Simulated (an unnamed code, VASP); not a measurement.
**Li: VASP beside the unnamed code**

File INCAR:

```
PREC = Accurate
ENCUT = 600
EDIFF = 1E-6
ISMEAR = 0
SIGMA = 0.1
LREAL = F
LASPH = T
NELM = 60
ALGO = Normal
ISIF = 3
LWAVE = F
LCHARG = F
GGA = PE
IBRION = 2
NSW = 80
EDIFFG = -0.05
```

File KPOINTS:

```
Automatic mesh
0
Gamma
  10 10 10
```

Contents of POSCAR:

```
Li
1.0
   -1.4453789921      1.4453789921      1.3513646900
    1.4453789921     -1.4453789921      1.3513646900
    1.4453789921      1.4453789921     -1.3513646900
Li
1
Direct
    0.0000000000      0.0000000000      0.0000000000
```

Input for the unnamed code:

```yaml
crystal:
  lattice:
    - [-1.4453789921, 1.4453789921, 1.35136469]
    - [1.4453789921, -1.4453789921, 1.35136469]
    - [1.4453789921, 1.4453789921, -1.35136469]
  atoms:
    - { symbol: Li, position: [0.0, 0.0, 0.0] }
basis:
  ecutwfc: 420
kpoints:
  mp_grid: { grid: [10, 10, 10] }
hamiltonian:
  xc: pbe
scf:
  occupations: { method: gaussian, width: 0.1 }
output:
  forces: true
  stress: true
  eigenvalues: true
relax:
  adjacent_minimum: "off"
  f_tol: 0.05
  max_steps: 60
  cell: { stress_tol: 0.5 }
```

Alike in both runs: task relaxation of cell and atoms; functional PBE; k mesh 10 × 10 × 10; occupations gaussian, width 0.1 eV; no spin polarisation.

|  | VASP | unnamed code |
| --- | --- | --- |
| version | VASP 6.6.1 | unnamed code |
| potentials or method | VASP PAW PBE potentials, release 64 (Li_sv), cutoff 600 eV | scalar-relativistic, plane waves, PAW |
| valence electrons in the cell | 3 | 3 |

The unnamed code gave:

```
gap on the k mesh at the Fermi level, each at its own relaxed structure (eV) : none
relaxed volume (Å³/atom)                                                     : 19.67
relaxed cell length with the largest relative difference (Å)                 : 2.949
```

**Question.** Which values does VASP return?

**Answer.** gap on the k mesh at the Fermi level, each at its own relaxed structure (eV): none; relaxed volume (Å³/atom): 18.05; relaxed cell length with the largest relative difference (Å): 2.866.

A gap of «none» marks a metal or a gap that the smearing closes. One of these differences is far larger than is usual between the two programs; its cause wasn't traced.

Noted on VASP's run: the cutoff is short for stress, so the pressure is rough; the volume moved by over 15 %.

Run times:

|  | VASP | unnamed code |
| --- | --- | --- |
| wall time | not given | 9.2 s |
| run on | 1 core | 1 thread |
| processor | Intel Xeon Platinum 8375C (Ice Lake) | not recorded |
| launch command | `mpirun -np 1 vasp_std > vasp.out` | `dft run input.yaml --threads 1 --pin off --max-ram 1331MiB --backend cpu --events-out ev --progress --plain --runs-dir out` |

Each time is that of a single run on a shared host, so it is rough. The unnamed code's time covers its whole relaxation, of 7 steps. The unnamed code was a development build.
